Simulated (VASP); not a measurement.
The system is Nb2SiO.

```
CELL_PARAMETERS angstrom
3.73567 0.00000 0.00000
0.00000 3.73567 0.00000
0.00000 0.00000 4.36092
ATOMIC_POSITIONS crystal
Nb 0.50000 0.50000 0.50000
Nb 0.00000 0.00000 0.00000
Si 0.50000 0.50000 0.00000
O 0.00000 0.00000 0.50000
```

The cell was generated, and may not be a known phase.

* Program: VASP 6.6.1
* Task: relaxation of cell and atoms
* Functional: PBE
* Potentials or basis: VASP PAW PBE potentials, release 64 (Nb_sv, Si, O)
* Cutoff: 600 eV
* k mesh: 4 × 4 × 3
* Occupations: gaussian, width 0.15 eV
* Spin: no spin polarisation

At the start: pressure 2.7 GPa; volume 15.21 Å³/atom.

Task: How do energy, volume and symmetry change on relaxing?

Result: Over 7 steps the energy falls by 355.3 meV/atom and the volume is 14.38 Å³/atom (-5.5 %); space group P4/mmm (No. 123, to 0.1 Å) before and after.

Step by step:
| step | energy change (eV) | largest force (eV/Å) | pressure (GPa) | volume (Å³) |
| --- | --- | --- | --- | --- |
| 1 | 0.0000 | 0.0000 | 2.73 | 60.86 |
| 2 | -1.1977 | 0.0000 | -9.34 | 61.78 |
| 3 | -1.2746 | 0.0000 | -10.26 | 61.79 |
| 4 | -1.2371 | 0.0000 | 12.57 | 54.05 |
| 5 | -1.4128 | 0.0000 | -1.11 | 57.94 |
| 6 | -1.4129 | 0.0000 | -0.90 | 57.87 |
| 7 | -1.4212 | 0.0000 | 0.01 | 57.52 |

Final structure:
```
Nb Si O
1.0
     3.43440    0.00000    0.00000
     0.00000    3.43440    0.00000
     0.00000    0.00000    4.87624
Nb Si O
2 1 1
Direct
  0.50000 0.50000 0.50000
  0.00000 0.00000 0.00000
  0.50000 0.50000 0.00000
  0.00000 0.00000 0.50000
```

Caveat: the k points lie up to 0.46 Å⁻¹ apart in the final cell, too coarse for converged energies and pressures of a metal.

The PBE cell relaxation behind this (4 atoms in its input) took 3.9 min of wall time on one MPI rank of Intel Xeon 8481C. Launch command: `mpirun -np 1 vasp_std > vasp.out`. The host was shared with other jobs.
